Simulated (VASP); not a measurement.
# F (Fmmm) in VASP: electric field gradients with PBE

Aim: the electric field gradients of F with PBE.

Everything below comes from runs of VASP 6.6.1. Logs are shortened: lines on timing, memory, paths and dates and some standing lists are left out, and cuts for length are marked.

## (1) The cell of the first run

It takes space group Fmmm (No. 69, orthorhombic). The conventional cell has a = 2.722 Å, b = 3.772 Å, c = 3.926 Å, α = 90.00°, β = 90.00°, γ = 90.00°. F (site symmetry mmm) has 14 F at 2.33 to 2.72 Å within 3.1 Å.

## (2) Electric field gradients, PBE (xy shear strain of -4 %)

Input file INCAR:

```
SYSTEM = F
ALGO = Normal
EDIFF = 1E-8
ENCUT = 520
GGA = PE
ISIF = 2
ISMEAR = -1
LASPH = .True.
LCHARG = .False.
LEFG = .True.
LREAL = .False.
LWAVE = .False.
NBANDS = 10
NELM = 60
PREC = Accurate
SIGMA = 0.05
```

Input file KPOINTS:

```
k-points
0
Gamma
  18 18 18
  0 0 0
```

Input file POSCAR:

```
F
1.0
   -1.3880294107      1.3880294107      1.3608131478
    1.3880294107     -1.3880294107      1.3608131478
    1.3335968848      1.3335968848     -1.3608131478
F
1
Direct
    0.0000000000      0.0000000000      0.0000000000
```

Potentials or basis: VASP PAW PBE potentials, release 64 (F).

Started as:

```sh
$ cat potpaw_PBE.64/F/POTCAR > POTCAR
$ mpirun -np 1 vasp_std > vasp.out
```

OUTCAR:

```text
SYSTEM = F
   EDIFF = 1E-8
   ENCUT = 520
   GGA = PE
   ISIF = 2
   ISMEAR = -1
   LASPH = .True.
   LREAL = .False.
   NELM = 60
   PREC = Accurate

 ion  position               nearest neighbor table
   1  0.000  0.000  0.000-

  LATTYP: Found a face centered orthorhombic cell.
 ALAT       =     2.7216262956
 B/A-ratio  =     1.3859292911
 C/A-ratio  =     1.4424978336

  Lattice vectors:

 A1 = (  -0.0544325259,   2.7216262955,   0.0000000000)
 A2 = (  -1.3880294107,   1.3880294107,   1.3608131478)
 A3 = (   1.3335968848,   1.3335968848,   1.3608131478)

Analysis of symmetry for initial positions (statically):
=====================================================================
 Subroutine PRICEL returns:
 Original cell was already a primitive cell.

 Routine SETGRP: Setting up the symmetry group for a
 face centered orthorhombic supercell.

 Subroutine GETGRP returns: Found  8 space group operations
 (whereof  8 operations were pure point group operations)
 out of a pool of  8 trial point group operations.

The static configuration has the point symmetry D_2h.

Analysis of symmetry for dynamics (positions and initial velocities):
=====================================================================
 Subroutine PRICEL returns:
 Original cell was already a primitive cell.

 Routine SETGRP: Setting up the symmetry group for a
 face centered orthorhombic supercell.

 Subroutine GETGRP returns: Found  8 space group operations
 (whereof  8 operations were pure point group operations)
 out of a pool of  8 trial point group operations.

The dynamic configuration has the point symmetry D_2h.

 Subroutine INISYM returns: Found  8 space group operations
 (whereof  8 operations are pure point group operations),
 and found     1 'primitive' translations

----------------------------------------------------------------------------------------

                                     Primitive cell

  volume of cell :      10.0759

  direct lattice vectors                    reciprocal lattice vectors
    -1.388029411  1.388029411  1.360813148     0.007351488  0.367574403  0.367427373
     1.388029411 -1.388029411  1.360813148     0.367574403  0.007351488  0.367427373
     1.333596885  1.333596885 -1.360813148     0.374925891  0.374925891  0.000000000

  length of vectors
     2.388527520  2.388527520  2.325677047     0.519776741  0.519776741  0.530225280

  position of ions in fractional coordinates (direct lattice)
     0.000000000  0.000000000  0.000000000

  ion indices of the primitive-cell ions
   primitive index   ion index
                 1           1

----------------------------------------------------------------------------------------

 KPOINTS: k-points

Automatic generation of k-mesh.
 Grid dimensions read from file:
 generate k-points for:   18   18   18

 Generating k-lattice:

  Cartesian coordinates                     Fractional coordinates (reciprocal lattice)
     0.000408416  0.020420800  0.020412632     0.055555556  0.000000000  0.000000000
     0.020420800  0.000408416  0.020412632     0.000000000  0.055555556  0.000000000
     0.020829216  0.020829216  0.000000000     0.000000000  0.000000000  0.055555556

  Length of vectors
     0.028876486  0.028876486  0.029456960

  Shift w.r.t. Gamma in fractional coordinates (k-lattice)
     0.000000000  0.000000000  0.000000000

 Subroutine IBZKPT returns following result:
 ===========================================

 Found    865 irreducible k-points:

 Following reciprocal coordinates:
            Coordinates               Weight
  0.000000  0.000000  0.000000      1.000000
  0.055556 -0.000000  0.000000      8.000000
  0.111111 -0.000000  0.000000      8.000000
  0.166667 -0.000000  0.000000      8.000000
  0.222222 -0.000000  0.000000      8.000000
  0.277778 -0.000000  0.000000      8.000000
[... 16 lines left out ...]
 -0.277778  0.055556 -0.000000      8.000000
 -0.222222  0.055556  0.000000      8.000000
 [... further k-points ...]
   k-points           NKPTS =    865   k-points in BZ     NKDIM =    865   number of bands    NBANDS=     10
   number of dos      NEDOS =    301   number of ions     NIONS =      1
   total plane-waves  NPLWV =   5832
   dimension x,y,z NGX =    18 NGY =   18 NGZ =   18
   dimension x,y,z NGXF=    36 NGYF=   36 NGZF=   36
   ions per type =               1
   NGX,Y,Z   is equivalent  to a cutoff of  12.53, 12.53, 12.87 a.u.
   NGXF,Y,Z  is equivalent  to a cutoff of  25.06, 25.06, 25.73 a.u.
 SYSTEM =  F
   PREC   = accura    normal or accurate (medium, high low for compatibility)
   ISTART =      0    job   : 0-new  1-cont  2-samecut
   ICHARG =      2    charge: 1-file 2-atom 10-const
   ISPIN  =      1    spin polarized calculation?
   LNONCOLLINEAR =      F non collinear calculations
   LSORBIT =      F    spin-orbit coupling
   LASPH  =      T    aspherical Exc in radial PAW
   ENCUT  =  520.0 eV  38.22 Ry    6.18 a.u.   4.44  4.44  4.32*2*pi/ulx,y,z
   NELM   =     60;   NELMIN=  2; NELMDL= -5     # of ELM steps
   EDIFF  = 0.1E-07   stopping-criterion for ELM
   LREAL  =      F    real-space projection
   EDIFFG = 0.1E-06   stopping-criterion for IOM
   NSW    =      0    number of steps for IOM
   IBRION =     -1    ionic relax: 0-MD 1-quasi-New 2-CG
   NFREE  =      0    steps in history (QN), initial steepest desc. (CG)
   ISIF   =      2    stress and relaxation
   ISYM   =      2    0-nonsym 1-usesym 2-fastsym
   POTIM  = 0.5000    time-step for ionic-motion
   TEBEG  =    0.0;   TEEND  =   0.0 temperature during run
   PSTRESS=    0.0 pullay stress
   NELECT =       7.0000    total number of electrons
   NUPDOWN=      -1.0000    fix difference up-down
   EMIN   =  10.00;   EMAX   =-10.00  energy-range for DOS
   EFERMI =   0.00;   METHOD = LEGACY
   ISMEAR =    -1;   SIGMA  =   0.05  broadening in eV -4-tet -1-fermi 0-gaus
   EFERMI_NEDOS =   21; number of points for ismear=-14 and -15
   IALGO  =     38    algorithm
   IMIX   =      4    mixing-type and parameters
     AMIX     =   0.40;   BMIX     =  1.00
     AMIX_MAG =   1.60;   BMIX_MAG =  1.00
  volume/ion in A,a.u.               =      10.08        68.00
  Fermi-wavevector in a.u.,A,eV,Ry     =   1.449930  2.739970 28.603474  2.102296
  Thomas-Fermi vector in A             =   2.567600
   LORBIT       =      0    0 simple, 1 ext, 2 COOP (PROOUT), +10 PAW based schemes
   GGA     = PE    functional components
   LHFCALC =     F    Hartree Fock is set to
   AEXX    =    0.0000 exact exchange contribution
   IVDW    =     0    specifies the selected vdW correction
   LEPSILON=     F    determine dielectric tensor
   LRPA    =     F    only Hartree local field effects (RPA)
 non-spin polarized calculation
  energy-cutoff  :      520.00
  volume of cell :       10.08
 maximum number of plane-waves:       281
 NGX is ok and might be reduce to    18
   NGX =  9   NGY =  9   NGZ =  9

 number of electron       7.0000005 magnetization

 Free energy of the ion-electron system (eV)
  ---------------------------------------------------
  ext. energy  EPLUGINS =         0.00000000
  ---------------------------------------------------
  free energy    TOTEN  =        -0.82923848 eV

  energy without entropy =       -0.80583265  energy(sigma->0) =       -0.81753556

 E-fermi :  -3.3813     XC(G=0): -10.3244

 val. band max:       -3.3834366250   @ k =  -0.1111  -0.1667   0.0556
 cond. band min:      -3.3803364156   @ k =  -0.0556   0.3333   0.1667
 fundamental gap:      0.0031002094
 Fermi energy:        -3.3812985741

 k-point     1 :       0.0000    0.0000    0.0000
  band No.  band energies     occupation
      1     -25.1579      2.00000
      2      -2.9992      0.00096
      3      -2.9400      0.00029
      4      -2.8877      0.00010
      5      10.3403      0.00000
      6      32.6521      0.00000
      7      32.7459      0.00000
      8      33.3142      0.00000
      9      36.1261      0.00000
     10      36.5576      0.00000

 k-point     2 :       0.0556   -0.0000    0.0000
  band No.  band energies     occupation
      1     -25.1147      2.00000
      2      -3.1052      0.00796
      3      -2.9969      0.00092
      4      -2.9157      0.00018
      5      10.5245      0.00000
      6      32.0003      0.00000
      7      32.1385      0.00000
      8      33.0903      0.00000
      9      35.0784      0.00000
     10      35.7673      0.00000
[... 274 lines left out ...]
 k-point    24 :      -0.2222    0.0556    0.0000
  band No.  band energies     occupation
      1     -24.6399      2.00000
      2      -4.5357      2.00000
      3      -3.3249      0.48910
      4      -3.0067      0.00111
      5      12.3616      0.00000
      6      25.9279      0.00000
      7      28.1835      0.00000
      8      33.7931      0.00000
      9      35.1654      0.00000
     10      36.2126      0.00000

 [... further k-points ...]

------------------------ aborting loop because EDIFF is reached ----------------------------------------

  FORCE on cell =-STRESS in cart. coord.  units (eV):
  Direction    XX          YY          ZZ          XY          YZ          ZX
  --------------------------------------------------------------------------------------
  -------------------------------------------------------------------------------------
  Total       -0.0499330     -0.0499330     -0.0549162     -0.2873864     -0.0000000      0.0000000
  in kB       -7.9399343     -7.9399343     -8.7323090    -45.6977731     -0.0000000      0.0000000
  external PRESSURE =      -8.2040592 kB  Pullay stress =       0.0000000 kB

 VOLUME and BASIS-vectors are now :
 -----------------------------------------------------------------------------
  energy-cutoff  :      520.00
  volume of cell :       10.08
      direct lattice vectors                 reciprocal lattice vectors
    -1.388029411  1.388029411  1.360813148     0.007351488  0.367574403  0.367427373
     1.388029411 -1.388029411  1.360813148     0.367574403  0.007351488  0.367427373
     1.333596885  1.333596885 -1.360813148     0.374925891  0.374925891  0.000000000

 POSITION                                       TOTAL-FORCE (eV/Angst)
 -----------------------------------------------------------------------------------
      0.00000      0.00000      0.00000         0.000000     -0.000000     -0.000000
 -----------------------------------------------------------------------------------
    total drift:                                0.000000      0.000000      0.000000

  FREE ENERGIE OF THE ION-ELECTRON SYSTEM (eV)
  ---------------------------------------------------
  free  energy   TOTEN  =        -0.8292384787 eV

  energy  without entropy=       -0.8058326500  energy(sigma->0) =       -0.81753556

 Electric field gradients (V/A^2)
---------------------------------------------------------------------
 ion       V_xx      V_yy      V_zz      V_xy      V_xz      V_yz
---------------------------------------------------------------------
   1      -1.068    -1.068     2.135    46.930    -0.002    -0.002
---------------------------------------------------------------------

 Electric field gradients after diagonalization (V/A^2)
 (convention: |V_zz| > |V_xx| > |V_yy|)
----------------------------------------------------------------------
 ion       V_xx      V_yy      V_zz     asymmetry (V_yy - V_xx)/ V_zz
----------------------------------------------------------------------
   1      45.862     2.135   -47.998       0.911
----------------------------------------------------------------------

           NMR quadrupolar parameters

 Cq : quadrupolar parameter    Cq=e*Q*V_zz/h
 eta: asymmetry parameters     (V_yy - V_xx)/ V_zz
 Q  : nuclear electric quadrupole moment in mb (millibarn)
----------------------------------------------------------------------
 ion       Cq(MHz)       eta       Q (mb)
----------------------------------------------------------------------
   1      -0.116       0.911       1.000
----------------------------------------------------------------------
```

Run time: 1.7 min. Hardware: 1 thread of Intel Xeon 8259CL, shared host; peak memory 0.18 GiB.

Results:

| Item | Value |
| --- | --- |
| Free energy | -0.8292 eV |
| Pressure | -0.8 GPa |
| Band gap on the k mesh | zero (an odd number of electrons rules out a gap without spin polarisation) |
| Largest electric field gradient by atom | F -48.0 V/Å² |

Levels at points of the mesh, in eV from the Fermi level:
| k point | band 2 | band 3 | band 4 | band 5 | band 6 | band 7 |
| --- | --- | --- | --- | --- | --- | --- |
| (0.00, 0.00, 0.00) | 0.38 | 0.44 | 0.49 | 13.72 | 36.03 | 36.13 |
| (0.50, 0.00, 0.00) | -3.92 | -0.58 | 0.31 | 19.87 | 22.53 | 28.67 |
| (0.50, 0.50, 0.00) | -3.88 | -0.45 | 0.33 | 19.98 | 22.16 | 28.86 |
| (0.00, 0.00, 0.50) | -3.94 | -0.72 | 0.29 | 19.80 | 22.91 | 28.41 |
| (0.50, 0.50, 0.50) | -2.18 | -2.00 | -1.80 | 20.38 | 20.40 | 31.53 |

Electric field gradients, principal values (V/Å²):
```
atom  least  middle  greatest (by size)
 1 F  2.135  45.862             -47.998
```

Caveat: the cell differs from its parent crystal (xy shear strain of -4 %); without QUAD_EFG the Cq values of the log hold for a quadrupole moment of 1 mb, not for the nuclei; an odd number of electrons without spin polarisation forces a metal; a magnetic or distorted state may lie lower.
